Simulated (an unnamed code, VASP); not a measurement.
## Two plane-wave programs on Ir

INCAR

```
ALGO     = Normal         # electronic algorithm
EDIFF    = 1E-7           # SCF threshold, eV
EDIFFG   = -0.05          # ionic threshold
ENCUT    = 500            # plane-wave cutoff, eV
GGA      = PE             # functional
GGA_COMPAT= False        
IBRION   = 2              # ionic algorithm
ISIF     = 3              # what is computed and relaxed
ISMEAR   = 0              # smearing method
LASPH    = True           # aspherical terms in the spheres
LCHARG   = False          # write CHGCAR
LREAL    = False          # projectors in reciprocal space
LWAVE    = False          # write WAVECAR
NELM     = 120            # most SCF steps
NELMIN   = 4            
NSW      = 80             # ionic steps
PREC     = Accurate       # precision mode
SIGMA    = 0.1            # smearing width, eV
```

The input KPOINTS:

```
k-points
0
Gamma
  6 6 6
```

Contents of POSCAR:

```
Ir
1.0
    0.0000000000      3.2078947470      3.2078947470
    3.2078947470      0.0000000000      3.2078947470
    3.2078947470      3.2078947470      0.0000000000
Ir
2
Direct
    0.2500000000      0.2500000000      0.2500000000
    0.0000000000      0.0000000000      0.0000000000
```

Input for the unnamed code:

```yaml
crystal:
  lattice:
    - [0.0, 3.207894747, 3.207894747]
    - [3.207894747, 0.0, 3.207894747]
    - [3.207894747, 3.207894747, 0.0]
  atoms:
    - { symbol: Ir, position: [0.25, 0.25, 0.25] }
    - { symbol: Ir, position: [0.0, 0.0, 0.0] }
basis:
  ecutwfc: 420
kpoints:
  mp_grid: { grid: [6, 6, 6] }
hamiltonian:
  xc: pbe
scf:
  occupations: { method: gaussian, width: 0.1 }
output:
  forces: true
  stress: true
  eigenvalues: true
relax:
  adjacent_minimum: "off"
  f_tol: 0.05
  max_steps: 60
  cell: { stress_tol: 0.5 }
```

Alike in both runs: task relaxation of cell and atoms; functional PBE; k mesh 6 × 6 × 6; occupations gaussian, width 0.1 eV; no spin polarisation.

|  | VASP | unnamed code |
| --- | --- | --- |
| version | VASP 6.6.1 | unnamed code |
| potentials or method | VASP PAW PBE potentials, release 64 (Ir), cutoff 500 eV | scalar-relativistic, plane waves, PAW |
| valence electrons in the cell | 18 | 34 |

|  | VASP | unnamed code | unnamed code less VASP |
| --- | --- | --- | --- |
| gap on the k mesh at the Fermi level, each at its own relaxed structure (eV) | none | none | - |
| relaxed volume (Å³/atom) | 21.63 | 21.64 | +0.010 |
| relaxed cell length with the largest relative difference (Å) | 3.940 | 3.941 | +0.0006 |

A gap of «none» marks a metal or a gap that the smearing closes. VASP's potentials hold 18 valence electrons a cell and the unnamed code's 34, so a difference there can come from the potentials and not from the codes.

Neither program's run includes spin-orbit coupling. Noted on VASP's run: the volume moved by over 15 %.

Run times:

|  | unnamed code | VASP |
| --- | --- | --- |
| wall time | 7.8 s | not given |
| run on | 1 thread | 1 core |
| processor | Arm Neoverse V1 | AMD EPYC 9R45 (Zen 5) |
| launch command | `dft run input.yaml --threads 1 --pin off --max-ram 2560MiB --backend cpu --events-out ev --progress --plain --runs-dir out` | `mpirun -np 1 vasp_std > vasp.out` |

Each time is that of a single run on a shared host, so it is rough. The unnamed code's time covers its whole relaxation, of 6 steps. The unnamed code was a development build. These times show the scale of the cost.
